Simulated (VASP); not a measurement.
# CsBr in VASP: a series of runs

Runs on CsBr. Level: PBEsol. Tasks: single point.

Everything below comes from runs of VASP 6.6.1. Logs are shortened: lines on timing, memory, paths and dates and some standing lists are left out, and cuts for length are marked.

### 1 The cell of the first run

The typed cell holds 2 atoms: a = 5.172 Å, b = 5.172 Å, c = 5.172 Å, α = 60.00°, β = 60.00°, γ = 60.00°.

### 2 Single point, PBEsol

The input, INCAR:

```
SYSTEM = CsBr
ALGO = Normal ; EDIFF = 1E-6
ENCUT = 400 ; GGA = PS
GGA_COMPAT = .False. ; ISIF = 2
ISMEAR = -1 ; LASPH = .True.
LCHARG = .False. ; LREAL = .False.
LWAVE = .False. ; NBANDS = 15
NELM = 120 ; PREC = Accurate
SIGMA = 0.026
```

The input, KPOINTS:

```
k-points
0
Gamma
  4 4 4
  0 0 0
```

The input, POSCAR:

```
CsBr
1.0
    0.0000000000      3.6569616476      3.6569616476
    3.6569616476      0.0000000000      3.6569616476
    3.6569616476      3.6569616476      0.0000000000
Cs Br
1 1
Direct
   -0.0002120613     -0.0044500057      0.0022711477
    0.5087698968      0.5024515368      0.4955173651
```

Potentials or basis: VASP PAW PBE potentials, release 64 (Cs_sv, Br).

The run is started by

```console
$ cat potpaw_PBE.64/Cs_sv/POTCAR potpaw_PBE.64/Br/POTCAR > POTCAR
$ mpirun -np 1 vasp_std > vasp.out
```

OUTCAR:

```text
SYSTEM = CsBr
   EDIFF = 1E-6
   ENCUT = 400
   GGA = PS
   ISIF = 2
   ISMEAR = -1
   LASPH = .True.
   LREAL = .False.
   NELM = 120
   PREC = Accurate

 ion  position               nearest neighbor table
   1  1.000  0.996  0.002-
   2  0.509  0.502  0.496-

  LATTYP: Found a face centered cubic cell.
 ALAT       =     7.3139232952

  Lattice vectors:

 A1 = (   0.0000000000,   3.6569616476,   3.6569616476)
 A2 = (   3.6569616476,   0.0000000000,   3.6569616476)
 A3 = (   3.6569616476,   3.6569616476,   0.0000000000)

Analysis of symmetry for initial positions (statically):
=====================================================================
 Subroutine PRICEL returns:
 Original cell was already a primitive cell.

 Routine SETGRP: Setting up the symmetry group for a
 face centered cubic supercell.

 Subroutine GETGRP returns: Found  1 space group operations
 (whereof  1 operations were pure point group operations)
 out of a pool of 48 trial point group operations.

The static configuration has the point symmetry C_1 .

Analysis of symmetry for dynamics (positions and initial velocities):
=====================================================================
 Subroutine PRICEL returns:
 Original cell was already a primitive cell.

 Routine SETGRP: Setting up the symmetry group for a
 face centered cubic supercell.

 Subroutine GETGRP returns: Found  1 space group operations
 (whereof  1 operations were pure point group operations)
 out of a pool of 48 trial point group operations.

The dynamic configuration has the point symmetry C_1 .

 Subroutine INISYM returns: Found  1 space group operations
 (whereof  1 operations are pure point group operations),
 and found     1 'primitive' translations

----------------------------------------------------------------------------------------

                                     Primitive cell

  volume of cell :      97.8118

  direct lattice vectors                    reciprocal lattice vectors
     0.000000000  3.656961648  3.656961648    -0.136725525  0.136725525  0.136725525
     3.656961648  0.000000000  3.656961648     0.136725525 -0.136725525  0.136725525
     3.656961648  3.656961648  0.000000000     0.136725525  0.136725525 -0.136725525

  length of vectors
     5.171724759  5.171724759  5.171724759     0.236815555  0.236815555  0.236815555

  position of ions in fractional coordinates (direct lattice)
     0.999787939  0.995549994  0.002271148
     0.508769897  0.502451537  0.495517365

  ion indices of the primitive-cell ions
   primitive index   ion index
                 1           1
                 2           2

----------------------------------------------------------------------------------------

 KPOINTS: k-points

Automatic generation of k-mesh.
 Grid dimensions read from file:
 generate k-points for:    4    4    4

 Generating k-lattice:

  Cartesian coordinates                     Fractional coordinates (reciprocal lattice)
    -0.034181381  0.034181381  0.034181381     0.250000000  0.000000000  0.000000000
     0.034181381 -0.034181381  0.034181381     0.000000000  0.250000000  0.000000000
     0.034181381  0.034181381 -0.034181381     0.000000000  0.000000000  0.250000000

  Length of vectors
     0.059203889  0.059203889  0.059203889

  Shift w.r.t. Gamma in fractional coordinates (k-lattice)
     0.000000000  0.000000000  0.000000000

 Subroutine IBZKPT returns following result:
 ===========================================

 Found     36 irreducible k-points:

 Following reciprocal coordinates:
            Coordinates               Weight
  0.000000  0.000000  0.000000      1.000000
  0.250000  0.000000  0.000000      2.000000
  0.000000  0.250000  0.000000      2.000000
  0.000000  0.000000  0.250000      2.000000
  0.250000  0.250000  0.250000      2.000000
  0.500000  0.000000  0.000000      1.000000
[... 16 lines left out ...]
  0.250000  0.500000  0.500000      2.000000
  0.500000  0.000000  0.250000      2.000000
 [... further k-points ...]
   k-points           NKPTS =     36   k-points in BZ     NKDIM =     36   number of bands    NBANDS=     15
   number of dos      NEDOS =    301   number of ions     NIONS =      2
   total plane-waves  NPLWV =  46656
   dimension x,y,z NGX =    36 NGY =   36 NGZ =   36
   dimension x,y,z NGXF=    72 NGYF=   72 NGZF=   72
   ions per type =               1   1
   NGX,Y,Z   is equivalent  to a cutoff of  11.57, 11.57, 11.57 a.u.
   NGXF,Y,Z  is equivalent  to a cutoff of  23.14, 23.14, 23.14 a.u.
 SYSTEM =  CsBr
   PREC   = accura    normal or accurate (medium, high low for compatibility)
   ISTART =      0    job   : 0-new  1-cont  2-samecut
   ICHARG =      2    charge: 1-file 2-atom 10-const
   ISPIN  =      1    spin polarized calculation?
   LNONCOLLINEAR =      F non collinear calculations
   LSORBIT =      F    spin-orbit coupling
   LASPH  =      T    aspherical Exc in radial PAW
[... 61 lines left out ...]
      3      -7.7973      2.00000
      4      -7.7965      2.00000
      5      -7.7965      2.00000
      6      -1.6875      2.00000
      7      -1.6875      2.00000
      8      -1.6867      2.00000
      9       2.5265      0.00000
     10       4.7199      0.00000
     11       4.7216      0.00000
     12       4.7218      0.00000
     13       5.4769      0.00000
     14       5.4818      0.00000
     15       8.1934      0.00000

 k-point     2 :       0.2500    0.0000    0.0000
  band No.  band energies     occupation
      1     -21.0411      2.00000
      2     -13.7441      2.00000
      3      -7.8278      2.00000
      4      -7.8008      2.00000
      5      -7.8004      2.00000
      6      -2.0906      2.00000
      7      -1.8722      2.00000
      8      -1.8712      2.00000
      9       3.6989      0.00000
     10       4.6491      0.00000
     11       5.3468      0.00000
     12       5.3473      0.00000
     13       6.3193      0.00000
     14       6.3244      0.00000
     15       9.6048      0.00000

 k-point     3 :       0.0000    0.2500    0.0000
  band No.  band energies     occupation
      1     -21.0411      2.00000
      2     -13.7441      2.00000
      3      -7.8279      2.00000
      4      -7.8007      2.00000
      5      -7.8004      2.00000
      6      -2.0906      2.00000
      7      -1.8721      2.00000
      8      -1.8710      2.00000
      9       3.6990      0.00000
     10       4.6477      0.00000
     11       5.3462      0.00000
     12       5.3471      0.00000
     13       6.3200      0.00000
     14       6.3256      0.00000
     15       9.6056      0.00000

 k-point     4 :       0.0000    0.0000    0.2500
  band No.  band energies     occupation
      1     -21.0411      2.00000
      2     -13.7441      2.00000
      3      -7.8279      2.00000
      4      -7.8007      2.00000
      5      -7.8004      2.00000
      6      -2.0906      2.00000
      7      -1.8721      2.00000
      8      -1.8709      2.00000
      9       3.6990      0.00000
     10       4.6476      0.00000
     11       5.3462      0.00000
     12       5.3471      0.00000
     13       6.3200      0.00000
     14       6.3257      0.00000
     15       9.6056      0.00000
[... 307 lines left out ...]
 k-point    22 :      -0.2500    0.2500   -0.2500
  band No.  band energies     occupation
      1     -21.0288      2.00000
      2     -13.7412      2.00000
      3      -7.9630      2.00000
      4      -7.8782      2.00000
      5      -7.8603      2.00000
      6      -2.0848      2.00000
      7      -1.9108      2.00000
      8      -1.8784      2.00000
      9       4.1139      0.00000
     10       5.0418      0.00000
     11       6.2423      0.00000
     12       6.7556      0.00000
     13       7.1677      0.00000
     14       7.2282      0.00000
     15       7.9178      0.00000

 k-point    23 :       0.2500    0.5000    0.5000
  band No.  band energies     occupation
      1     -21.0288      2.00000
      2     -13.7412      2.00000
      3      -7.9631      2.00000
      4      -7.8780      2.00000
      5      -7.8605      2.00000
      6      -2.0849      2.00000
      7      -1.9107      2.00000
      8      -1.8789      2.00000
      9       4.1145      0.00000
     10       5.0422      0.00000
     11       6.2433      0.00000
     12       6.7553      0.00000
     13       7.1695      0.00000
     14       7.2258      0.00000
     15       7.9176      0.00000

 k-point    24 :       0.5000    0.0000    0.2500
  band No.  band energies     occupation
      1     -21.0288      2.00000
      2     -13.7412      2.00000
      3      -7.9631      2.00000
      4      -7.8781      2.00000
      5      -7.8603      2.00000
      6      -2.0848      2.00000
      7      -1.9110      2.00000
      8      -1.8785      2.00000
      9       4.1138      0.00000
     10       5.0422      0.00000
     11       6.2453      0.00000
     12       6.7565      0.00000
     13       7.1650      0.00000
     14       7.2278      0.00000
     15       7.9170      0.00000

 [... further k-points ...]

------------------------ aborting loop because EDIFF is reached ----------------------------------------

  FORCE on cell =-STRESS in cart. coord.  units (eV):
  Direction    XX          YY          ZZ          XY          YZ          ZX
  --------------------------------------------------------------------------------------
  -------------------------------------------------------------------------------------
  Total       -0.3257093     -0.3253067     -0.3023441     -0.0000086     -0.0005949     -0.0000127
  in kB       -5.3351862     -5.3285905     -4.9524592     -0.0001407     -0.0097448     -0.0002086
  external PRESSURE =      -5.2054120 kB  Pullay stress =       0.0000000 kB

 VOLUME and BASIS-vectors are now :
 -----------------------------------------------------------------------------
  energy-cutoff  :      400.00
  volume of cell :       97.81
      direct lattice vectors                 reciprocal lattice vectors
     0.000000000  3.656961648  3.656961648    -0.136725525  0.136725525  0.136725525
     3.656961648  0.000000000  3.656961648     0.136725525 -0.136725525  0.136725525
     3.656961648  3.656961648  0.000000000     0.136725525  0.136725525 -0.136725525

 POSITION                                       TOTAL-FORCE (eV/Angst)
 -----------------------------------------------------------------------------------
      3.64899      3.66449      7.29687         0.000304      0.006132      0.043282
      3.64953      3.67264      3.69800        -0.000304     -0.006132     -0.043282
 -----------------------------------------------------------------------------------
    total drift:                               -0.000096      0.000011     -0.000270

  FREE ENERGIE OF THE ION-ELECTRON SYSTEM (eV)
  ---------------------------------------------------
  free  energy   TOTEN  =        -6.3495570373 eV

  energy  without entropy=       -6.3495570373  energy(sigma->0) =       -6.34955704
```

Run time: 49 s. Hardware: 1 thread of Intel Xeon 8259CL, shared host; peak memory 0.21 GiB.

What came out:

| Quantity | Value |
| --- | --- |
| Free energy | -6.3496 eV |
| Pressure | -0.5 GPa |
| Largest force | 0.044 eV/Å |
| Band gap on the k mesh | 4.21 eV |

Forces on the atoms (eV/Å):
```
Cs   0.000  0.006  0.043
Br   0.000 -0.006 -0.043
```

Caveat: the atoms stand as in a frame of molecular dynamics; the structure was generated, so it needn't be the stable form of CsBr; the PAW data sets were made with another functional, which shifts forces and pressure a little; spin-orbit coupling is left out, which moves the levels of the heavy elements.

### 3 Single point, PBEsol

The input, INCAR:

```
SYSTEM = CsBr
PREC = Accurate ; ENCUT = 400
EDIFF = 1E-6 ; ISMEAR = -1
SIGMA = 0.026 ; LREAL = .FALSE.
LASPH = .TRUE. ; NELM = 120
ALGO = Normal ; ISIF = 2
LWAVE = .FALSE. ; LCHARG = .FALSE.
GGA = PS ; NBANDS = 15
GGA_COMPAT = .FALSE.
```

The input, KPOINTS:

```
Automatic mesh
0
G
  4 4 4
  0 0 0
```

The input, POSCAR:

```
CsBr
1.0
    0.0000000000      3.6569616476      3.6569616476
    3.6569616476      0.0000000000      3.6569616476
    3.6569616476      3.6569616476      0.0000000000
Cs Br
1 1
Direct
    0.0038266740     -0.0104362593      0.0039341402
    0.5176295741      0.5034596141      0.4919019321
```

Potentials or basis: VASP PAW PBE potentials, release 64 (Cs_sv, Br).

The run is started by

```console
$ cat potpaw_PBE.64/Cs_sv/POTCAR potpaw_PBE.64/Br/POTCAR > POTCAR
$ mpirun -np 1 vasp_std > vasp.out
```

Run time: 55 s. Hardware: 1 thread of Intel Xeon 8259CL, shared host; peak memory 0.21 GiB.

The run converged. Its results:

```
Free energy            : -6.3469 eV
Pressure               : -0.5 GPa
Largest force          : 0.078 eV/Å
Band gap on the k mesh : 4.21 eV
```

Forces in eV/Å, atoms in the order of the input:
```
Cs   0.005  0.005  0.078
Br  -0.005 -0.005 -0.078
```

Stress tensor (GPa, compression positive):
```
-0.54  0.00  0.00
 0.00 -0.54  0.00
 0.00  0.00 -0.42
```

Levels at points of the mesh, in eV from the valence-band top:
```csv
k point,band 4,band 5,band 6,band 7,band 8,band 9,band 10,band 11,band 12,band 13
"(0.00, 0.00, 0.00)",-6.11,-6.11,0.00,0.00,0.00,4.21,6.41,6.42,6.42,7.17
"(0.50, 0.00, 0.00)",-6.12,-6.12,-0.72,-0.35,-0.35,6.63,6.81,8.12,8.13,9.60
"(0.00, 0.50, 0.00)",-6.12,-6.12,-0.72,-0.35,-0.35,6.63,6.81,8.12,8.13,9.60
"(0.00, 0.00, 0.50)",-6.12,-6.12,-0.72,-0.35,-0.35,6.64,6.80,8.12,8.13,9.60
"(0.50, 0.50, 0.50)",-6.12,-6.11,-0.72,-0.35,-0.35,6.63,6.81,8.12,8.13,9.60
"(0.50, 0.50, 0.00)",-6.23,-6.23,-0.12,-0.03,-0.03,5.01,6.58,8.09,8.26,8.85
"(0.00, 0.50, 0.50)",-6.23,-6.22,-0.12,-0.04,-0.03,5.02,6.57,8.09,8.50,8.60
"(0.50, 0.00, 0.50)",-6.23,-6.22,-0.12,-0.04,-0.03,5.02,6.57,8.09,8.50,8.60
```

Caveat: the atoms stand as in a frame of molecular dynamics; the structure was generated, so it needn't be the stable form of CsBr; the PAW data sets were made with another functional, which shifts forces and pressure a little; spin-orbit coupling is left out, which moves the levels of the heavy elements.

### 4 Single point, PBEsol

The input, INCAR:

```
SYSTEM = CsBr
ALGO     = Normal         ! electronic algorithm
EDIFF    = 1E-6           ! SCF threshold, eV
ENCUT    = 400            ! plane-wave cutoff, eV
GGA      = PS             ! functional
GGA_COMPAT= .FALSE.      
ISIF     = 2              ! what is computed and relaxed
ISMEAR   = -1             ! smearing method
LASPH    = .TRUE.         ! aspherical terms in the spheres
LCHARG   = .TRUE.         ! write CHGCAR
LELF     = .TRUE.         ! ELF
LREAL    = .FALSE.        ! projectors in reciprocal space
LVHAR    = .TRUE.       
LWAVE    = .FALSE.        ! write WAVECAR
NBANDS   = 15             ! bands
NELM     = 120            ! most SCF steps
PREC     = Accurate       ! precision mode
SIGMA    = 0.026          ! smearing width, eV
```

The input, KPOINTS:

```
k-points
0
G
  4 4 4
  0 0 0
```

The input, POSCAR:

```
CsBr
1.0
    0.0000000000      3.6569616476      3.6569616476
    3.6569616476      0.0000000000      3.6569616476
    3.6569616476      3.6569616476      0.0000000000
Cs Br
1 1
Direct
    0.0101978100     -0.0148555017      0.0009756733
    0.5235050800      0.5045174595      0.4909611237
```

The run is started by

```console
$ cat potpaw_PBE.64/Cs_sv/POTCAR potpaw_PBE.64/Br/POTCAR > POTCAR
$ mpirun -np 1 vasp_std > vasp.out
```

Run time: 54 s. Hardware: 1 thread of Intel Xeon 8259CL, shared host; peak memory 0.22 GiB.

The run converged. Its results:

```
Free energy            : -6.3449 eV
Pressure               : -0.5 GPa
Largest force          : 0.096 eV/Å
Band gap on the k mesh : 4.22 eV
```

Forces on the atoms (eV/Å):
```
Cs   0.025  0.009  0.092
Br  -0.025 -0.009 -0.092
```

Stress tensor (GPa, compression positive):
```
-0.53  0.00 -0.01
 0.00 -0.54  0.00
-0.01  0.00 -0.38
```

Levels at points of the mesh, in eV from the valence-band top:
```csv
k point,band 4,band 5,band 6,band 7,band 8,band 9,band 10,band 11,band 12,band 13
"(0.00, 0.00, 0.00)",-6.10,-6.10,0.00,0.00,0.00,4.22,6.41,6.42,6.42,7.17
"(0.50, 0.00, 0.00)",-6.12,-6.11,-0.71,-0.35,-0.35,6.63,6.80,8.12,8.13,9.56
"(0.00, 0.50, 0.00)",-6.12,-6.11,-0.71,-0.35,-0.35,6.62,6.82,8.12,8.13,9.56
"(0.00, 0.00, 0.50)",-6.12,-6.11,-0.71,-0.35,-0.35,6.63,6.79,8.12,8.12,9.56
"(0.50, 0.50, 0.50)",-6.12,-6.11,-0.71,-0.35,-0.35,6.62,6.83,8.12,8.13,9.57
"(0.50, 0.50, 0.00)",-6.22,-6.22,-0.12,-0.03,-0.03,5.01,6.58,8.09,8.21,8.90
"(0.00, 0.50, 0.50)",-6.22,-6.22,-0.12,-0.04,-0.03,5.03,6.57,8.09,8.45,8.66
"(0.50, 0.00, 0.50)",-6.23,-6.22,-0.12,-0.04,-0.03,5.03,6.57,8.09,8.50,8.61
```

Caveat: the atoms stand as in a frame of molecular dynamics; the structure was generated, so it needn't be the stable form of CsBr; the PAW data sets were made with another functional, which shifts forces and pressure a little; spin-orbit coupling is left out, which moves the levels of the heavy elements.

### 5 Summary

```csv
cell,gap on the mesh (eV),pressure (GPa),largest force (eV/Å)
"as given, atomic positions A",4.21,-0.5,0.04
"as given, atomic positions B",4.21,-0.5,0.08
"as given, atomic positions C",4.22,-0.5,0.10
```

Alike in all rows: task single point; level PBEsol; potentials or basis VASP PAW PBE potentials, release 64 (Cs_sv, Br); no spin polarisation; k mesh 4 × 4 × 4; cutoff (eV) 400; smearing fermi-dirac 0.026 eV.

Caveats: the atoms stand as in a frame of molecular dynamics; the structure was generated, so it needn't be the stable form of CsBr; the PAW data sets were made with another functional, which shifts forces and pressure a little; spin-orbit coupling is left out, which moves the levels of the heavy elements.

Absolute energies hang on the potentials; compare differences alone.
